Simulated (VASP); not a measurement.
# As4Se (P-3m1) in VASP: further runs

The runs below take As4Se through single point, with PBE.

Everything below comes from runs of VASP 6.6.1. Logs are shortened: lines on timing, memory, paths and dates and some standing lists are left out, and cuts for length are marked.

### 1 The cell of the first run

Symmetry: P-3m1, No. 164, trigonal system. The conventional cell has a = 3.754 Å, b = 3.754 Å, c = 8.923 Å, α = 90.00°, β = 90.00°, γ = 120.00°. Within 3.4 Å of As (site symmetry 3m) lie 3 As at 2.59 Å and 3 Se at 2.86 Å. Within 3.4 Å of As (site symmetry 3m) lie 6 As at 2.59 to 3.21 Å. Within 4.0 Å of Se (site symmetry -3m) lie 12 As at 2.86 to 3.93 Å and 6 Se at 3.75 Å.

The cell was generated, and may not be a known phase.

### 2 Single point, PBE

INCAR reads:

```
ALGO = Normal
EDIFF = 1E-6
ENCUT = 500
GGA = PE
GGA_COMPAT = F
ISIF = 2
ISMEAR = 0
LASPH = T
LCHARG = T
LELF = T
LREAL = F
LVHAR = T
LWAVE = F
NBANDS = 21
NELM = 120
PREC = Accurate
SIGMA = 0.1
```

KPOINTS reads:

```
k-points
0
Gamma
  12 12 4
```

POSCAR reads:

```
As4Se
1.0
    3.7544262899      0.0000000000      0.0000000000
   -1.8772131449      3.2514285437      0.0000000000
    0.0000000000      0.0000000000      8.9229006715
As Se
4 1
Direct
    0.3333333333      0.6666666667      0.7914509019
    0.3333333333      0.6666666667      0.3672867745
    0.6666666667      0.3333333333      0.2085490981
    0.6666666667      0.3333333333      0.6327132255
    0.0000000000      0.0000000000      0.0000000000
```

Potentials or basis: VASP PAW PBE potentials, release 64 (As, Se).

Run with:

```bash
cat potpaw_PBE.64/As/POTCAR potpaw_PBE.64/Se/POTCAR > POTCAR
mpirun -np 1 vasp_std > vasp.out
```

OUTCAR:

```text
EDIFF = 1E-6
   ENCUT = 500
   GGA = PE
   ISIF = 2
   ISMEAR = 0
   LASPH = T
   LREAL = F
   NELM = 120
   PREC = Accurate

 ion  position               nearest neighbor table
   1  0.333  0.667  0.791-   4 2.59   4 2.59   4 2.59   5 2.86   5 2.86   5 2.86
   2  0.333  0.667  0.367-   3 2.59   3 2.59   3 2.59
   3  0.667  0.333  0.209-   2 2.59   2 2.59   2 2.59   5 2.86   5 2.86   5 2.86
   4  0.667  0.333  0.633-   1 2.59   1 2.59   1 2.59
   5  0.000  0.000  0.000-   1 2.86   3 2.86   1 2.86   3 2.86   3 2.86   1 2.86

  LATTYP: Found a hexagonal cell.
 ALAT       =     3.7544262899
 C/A-ratio  =     2.3766349323

  Lattice vectors:

 A1 = (   3.7544262899,   0.0000000000,   0.0000000000)
 A2 = (  -1.8772131449,   3.2514285437,   0.0000000000)
 A3 = (   0.0000000000,   0.0000000000,   8.9229006715)

Analysis of symmetry for initial positions (statically):
=====================================================================
 Subroutine PRICEL returns:
 Original cell was already a primitive cell.

 Routine SETGRP: Setting up the symmetry group for a
 hexagonal supercell.

 Subroutine GETGRP returns: Found 12 space group operations
 (whereof 12 operations were pure point group operations)
 out of a pool of 24 trial point group operations.

The static configuration has the point symmetry D_3d.

Analysis of symmetry for dynamics (positions and initial velocities):
=====================================================================
 Subroutine PRICEL returns:
 Original cell was already a primitive cell.

 Routine SETGRP: Setting up the symmetry group for a
 hexagonal supercell.

 Subroutine GETGRP returns: Found 12 space group operations
 (whereof 12 operations were pure point group operations)
 out of a pool of 24 trial point group operations.

The dynamic configuration has the point symmetry D_3d.

 Subroutine INISYM returns: Found 12 space group operations
 (whereof 12 operations are pure point group operations),
 and found     1 'primitive' translations

----------------------------------------------------------------------------------------

                                     Primitive cell

  volume of cell :     108.9241

  direct lattice vectors                    reciprocal lattice vectors
     3.754426290  0.000000000  0.000000000     0.266352279  0.153778560  0.000000000
    -1.877213145  3.251428544  0.000000000     0.000000000  0.307557120  0.000000000
     0.000000000  0.000000000  8.922900672     0.000000000  0.000000000  0.112071179

  length of vectors
     3.754426290  3.754426290  8.922900672     0.307557120  0.307557120  0.112071179

  position of ions in fractional coordinates (direct lattice)
     0.333333333  0.666666667  0.791450902
     0.333333333  0.666666667  0.367286775
     0.666666667  0.333333333  0.208549098
     0.666666667  0.333333333  0.632713225
     0.000000000  0.000000000  0.000000000

  ion indices of the primitive-cell ions
   primitive index   ion index
                 1           1
                 2           2
                 3           3
                 4           4
                 5           5

----------------------------------------------------------------------------------------

 KPOINTS: k-points

Automatic generation of k-mesh.
 Grid dimensions read from file:
 generate k-points for:   12   12    4

 Generating k-lattice:

  Cartesian coordinates                     Fractional coordinates (reciprocal lattice)
     0.022196023  0.012814880  0.000000000     0.083333333 -0.000000000  0.000000000
     0.000000000  0.025629760  0.000000000     0.000000000  0.083333333  0.000000000
     0.000000000  0.000000000  0.028017795     0.000000000  0.000000000  0.250000000

  Length of vectors
     0.025629760  0.025629760  0.028017795

  Shift w.r.t. Gamma in fractional coordinates (k-lattice)
     0.000000000  0.000000000  0.000000000

 Subroutine IBZKPT returns following result:
 ===========================================

 Found     69 irreducible k-points:

 Following reciprocal coordinates:
            Coordinates               Weight
  0.000000  0.000000  0.000000      1.000000
  0.083333  0.000000  0.000000      6.000000
  0.166667  0.000000  0.000000      6.000000
  0.250000  0.000000  0.000000      6.000000
  0.333333  0.000000  0.000000      6.000000
  0.416667 -0.000000  0.000000      6.000000
[... 16 lines left out ...]
  0.166667  0.000000  0.250000      6.000000
  0.000000  0.166667  0.250000      6.000000
 [... further k-points ...]
   k-points           NKPTS =     69   k-points in BZ     NKDIM =     69   number of bands    NBANDS=     21
   number of dos      NEDOS =    301   number of ions     NIONS =      5
   total plane-waves  NPLWV =  54880
   dimension x,y,z NGX =    28 NGY =   28 NGZ =   70
   dimension x,y,z NGXF=    56 NGYF=   56 NGZF=  140
   ions per type =               4   1
   NGX,Y,Z   is equivalent  to a cutoff of  12.40, 12.40, 13.04 a.u.
   NGXF,Y,Z  is equivalent  to a cutoff of  24.80, 24.80, 26.08 a.u.
 SYSTEM =  unknown system
   PREC   = accura    normal or accurate (medium, high low for compatibility)
   ISTART =      0    job   : 0-new  1-cont  2-samecut
   ICHARG =      2    charge: 1-file 2-atom 10-const
   ISPIN  =      1    spin polarized calculation?
   LNONCOLLINEAR =      F non collinear calculations
   LSORBIT =      F    spin-orbit coupling
   LASPH  =      T    aspherical Exc in radial PAW
   ENCUT  =  500.0 eV  36.75 Ry    6.06 a.u.   6.85  6.85 16.27*2*pi/ulx,y,z
   NELM   =    120;   NELMIN=  2; NELMDL= -5     # of ELM steps
   EDIFF  = 0.1E-05   stopping-criterion for ELM
   LREAL  =      F    real-space projection
   EDIFFG = 0.1E-04   stopping-criterion for IOM
   NSW    =      0    number of steps for IOM
   IBRION =     -1    ionic relax: 0-MD 1-quasi-New 2-CG
   NFREE  =      0    steps in history (QN), initial steepest desc. (CG)
   ISIF   =      2    stress and relaxation
   ISYM   =      2    0-nonsym 1-usesym 2-fastsym
   POTIM  = 0.5000    time-step for ionic-motion
   TEBEG  =    0.0;   TEEND  =   0.0 temperature during run
   PSTRESS=    0.0 pullay stress
   NELECT =      26.0000    total number of electrons
   NUPDOWN=      -1.0000    fix difference up-down
   EMIN   =  10.00;   EMAX   =-10.00  energy-range for DOS
   EFERMI =   0.00;   METHOD = LEGACY
   ISMEAR =     0;   SIGMA  =   0.10  broadening in eV -4-tet -1-fermi 0-gaus
   EFERMI_NEDOS =   21; number of points for ismear=-14 and -15
   IALGO  =     38    algorithm
   IMIX   =      4    mixing-type and parameters
     AMIX     =   0.40;   BMIX     =  1.00
     AMIX_MAG =   1.60;   BMIX_MAG =  1.00
  volume/ion in A,a.u.               =      21.78       147.01
  Fermi-wavevector in a.u.,A,eV,Ry     =   1.015527  1.919067 14.031612  1.031294
  Thomas-Fermi vector in A             =   2.148818
   LORBIT       =      0    0 simple, 1 ext, 2 COOP (PROOUT), +10 PAW based schemes
   GGA     = PE    functional components
   LHFCALC =     F    Hartree Fock is set to
   AEXX    =    0.0000 exact exchange contribution
   IVDW    =     0    specifies the selected vdW correction
   LEPSILON=     F    determine dielectric tensor
   LRPA    =     F    only Hartree local field effects (RPA)
 non-spin polarized calculation
 Gauss-broadening in eV      SIGMA  =   0.10
  energy-cutoff  :      500.00
  volume of cell :      108.92
 maximum number of plane-waves:      2802
   NGX = 13   NGY = 13   NGZ = 33

 number of electron      26.0000002 magnetization

 Free energy of the ion-electron system (eV)
  ---------------------------------------------------
  ext. energy  EPLUGINS =         0.00000000
  ---------------------------------------------------
  free energy    TOTEN  =       -21.57766778 eV

  energy without entropy =      -21.56606719  energy(sigma->0) =      -21.57186748

 E-fermi :   4.7675     XC(G=0):  -9.9796

 val. band max:        4.7351102991   @ k =   0.4167   0.1667   0.5000
 cond. band min:       4.7778907065   @ k =   0.1667   0.1667   0.0000
 fundamental gap:      0.0427804074
 Fermi energy:         4.7675161034

 k-point     1 :       0.0000    0.0000    0.0000
  band No.  band energies     occupation
      1     -10.0092      2.00000
      2      -8.6759      2.00000
      3      -7.8865      2.00000
      4      -3.0875      2.00000
      5      -2.9345      2.00000
      6       2.9794      2.00000
[... 13 lines left out ...]
     20       7.7454      0.00000
     21      11.0709      0.00000

 k-point     2 :       0.0833    0.0000    0.0000
  band No.  band energies     occupation
      1      -9.9302      2.00000
      2      -8.5942      2.00000
      3      -7.8287      2.00000
      4      -3.1252      2.00000
      5      -2.9524      2.00000
      6       2.0989      2.00000
[... 13 lines left out ...]
     20       8.0413      0.00000
     21      11.1994      0.00000

 k-point     3 :       0.1667    0.0000    0.0000
  band No.  band energies     occupation
      1      -9.6965      2.00000
      2      -8.3522      2.00000
      3      -7.6634      2.00000
      4      -3.2864      2.00000
      5      -3.0505      2.00000
      6       1.0623      2.00000
[... 13 lines left out ...]
     20       8.9214      0.00000
     21      11.0252      0.00000

 k-point     4 :       0.2500    0.0000    0.0000
  band No.  band energies     occupation
      1      -9.3201      2.00000
      2      -7.9617      2.00000
      3      -7.4192      2.00000
      4      -3.6897      2.00000
      5      -3.3228      2.00000
      6       0.2094      2.00000
[... 13 lines left out ...]
     20       9.8920      0.00000
     21      10.2108      0.00000

 k-point     5 :       0.3333    0.0000    0.0000
  band No.  band energies     occupation
      1      -8.8309      2.00000
      2      -7.4617      2.00000
      3      -7.1500      2.00000
      4      -4.3162      2.00000
      5      -3.8367      2.00000
      6      -0.5313      2.00000
[... 13 lines left out ...]
     20       9.3982      0.00000
     21      10.2968      0.00000

 k-point     6 :       0.4167   -0.0000    0.0000
  band No.  band energies     occupation
      1      -8.3106      2.00000
      2      -7.1139      2.00000
      3      -6.7929      2.00000
      4      -4.9058      2.00000
      5      -4.4842      2.00000
      6      -1.0968      2.00000
[... 13 lines left out ...]
     20       8.9257      0.00000
     21      10.1943      0.00000

 k-point     7 :       0.5000    0.0000    0.0000
  band No.  band energies     occupation
      1      -8.0262      2.00000
      2      -7.1098      2.00000
      3      -6.4864      2.00000
      4      -5.1459      2.00000
      5      -4.8538      2.00000
      6      -1.3135      2.00000
[... 13 lines left out ...]
     20       9.1194      0.00000
     21      10.0325      0.00000
[... 291 lines left out ...]
      1      -9.9524      2.00000
      2      -8.9508      2.00000
      3      -7.5387      2.00000
      4      -4.0099      2.00000
      5      -1.9725      2.00000
      6       2.4259      2.00000
[... 13 lines left out ...]
     20       7.7045      0.00000
     21      10.8648      0.00000

 k-point    21 :       0.0833    0.0000    0.2500
  band No.  band energies     occupation
      1      -9.8742      2.00000
      2      -8.8691      2.00000
      3      -7.4837      2.00000
      4      -3.9843      2.00000
      5      -2.1022      2.00000
      6       2.0913      2.00000
[... 13 lines left out ...]
     20       8.1107      0.00000
     21      10.7622      0.00000

 k-point    22 :       0.0000    0.0833    0.2500
  band No.  band energies     occupation
      1      -9.8741      2.00000
      2      -8.8698      2.00000
      3      -7.4824      2.00000
      4      -3.9918      2.00000
      5      -2.0846      2.00000
      6       2.0907      2.00000
[... 13 lines left out ...]
     20       8.1806      0.00000
     21      10.8083      0.00000

 k-point    23 :       0.1667    0.0000    0.2500
  band No.  band energies     occupation
      1      -9.6437      2.00000
      2      -8.6255      2.00000
      3      -7.3308      2.00000
      4      -3.9218      2.00000
      5      -2.5403      2.00000
      6       1.1876      2.00000
[... 13 lines left out ...]
     20       8.9924      0.00000
     21      10.6056      0.00000

 k-point    24 :       0.0000    0.1667    0.2500
  band No.  band energies     occupation
      1      -9.6425      2.00000
      2      -8.6314      2.00000
      3      -7.3193      2.00000
      4      -3.9869      2.00000
      5      -2.4257      2.00000
      6       1.0412      2.00000
[... 13 lines left out ...]
     20       8.7455      0.00000
     21      10.4002      0.00000

 [... further k-points ...]

------------------------ aborting loop because EDIFF is reached ----------------------------------------

  FORCE on cell =-STRESS in cart. coord.  units (eV):
  Direction    XX          YY          ZZ          XY          YZ          ZX
  --------------------------------------------------------------------------------------
  -------------------------------------------------------------------------------------
  Total        0.1053762      0.1053762      0.1239063      0.0000000      0.0000000      0.0000000
  in kB        1.5499914      1.5499914      1.8225532      0.0000000      0.0000000      0.0000000
  external PRESSURE =       1.6408453 kB  Pullay stress =       0.0000000 kB

 VOLUME and BASIS-vectors are now :
 -----------------------------------------------------------------------------
  energy-cutoff  :      500.00
  volume of cell :      108.92
      direct lattice vectors                 reciprocal lattice vectors
     3.754426290  0.000000000  0.000000000     0.266352279  0.153778560  0.000000000
    -1.877213145  3.251428544  0.000000000     0.000000000  0.307557120  0.000000000
     0.000000000  0.000000000  8.922900672     0.000000000  0.000000000  0.112071179

 POSITION                                       TOTAL-FORCE (eV/Angst)
 -----------------------------------------------------------------------------------
     -0.00000      2.16762      7.06204         0.000000      0.000000      0.030663
     -0.00000      2.16762      3.27726        -0.000000      0.000000      0.033427
      1.87721      1.08381      1.86086         0.000000      0.000000     -0.030663
      1.87721      1.08381      5.64564        -0.000000     -0.000000     -0.033427
      0.00000      0.00000      0.00000         0.000000      0.000000      0.000000
 -----------------------------------------------------------------------------------
    total drift:                               -0.000000     -0.000000     -0.000000

  FREE ENERGIE OF THE ION-ELECTRON SYSTEM (eV)
  ---------------------------------------------------
  free  energy   TOTEN  =       -21.5776677814 eV

  energy  without entropy=      -21.5660671886  energy(sigma->0) =      -21.57186748
```

It took 2.1 min on 1 thread of Intel Xeon 8481C, shared host; peak memory 0.3 GiB.

Results:

| Property | Result |
| --- | --- |
| Free energy | -21.5777 eV |
| Pressure | 0.2 GPa |
| Largest force | 0.033 eV/Å |
| Band gap on the k mesh | zero (bands 13 and 14 overlap by 1.85 eV) |

Forces in eV/Å, atoms in the order of the input:
```
As   0.000  0.000  0.031
As   0.000  0.000  0.033
As   0.000  0.000 -0.031
As   0.000  0.000 -0.033
Se   0.000  0.000  0.000
```

Levels at points of the mesh, in eV from the Fermi level:
```tsv
k point	band 10	band 11	band 12	band 13	band 14	band 15	band 16	band 17
(0.00, 0.00, 0.00)	-1.26	-1.26	-0.22	-0.22	1.16	1.88	1.88	1.95
(0.50, 0.00, 0.00)	-2.53	-2.40	-2.10	-1.10	0.27	0.99	3.51	3.68
(0.00, 0.00, 0.50)	-0.89	-0.57	-0.57	-0.34	0.37	2.11	2.11	2.57
(0.50, 0.00, 0.50)	-2.89	-1.46	-1.42	-0.50	-0.16	1.54	2.18	2.73
```

(Continued in part 2 of 2.)

The gap in the log of VASP goes by the Fermi energy; the results here count the filled bands.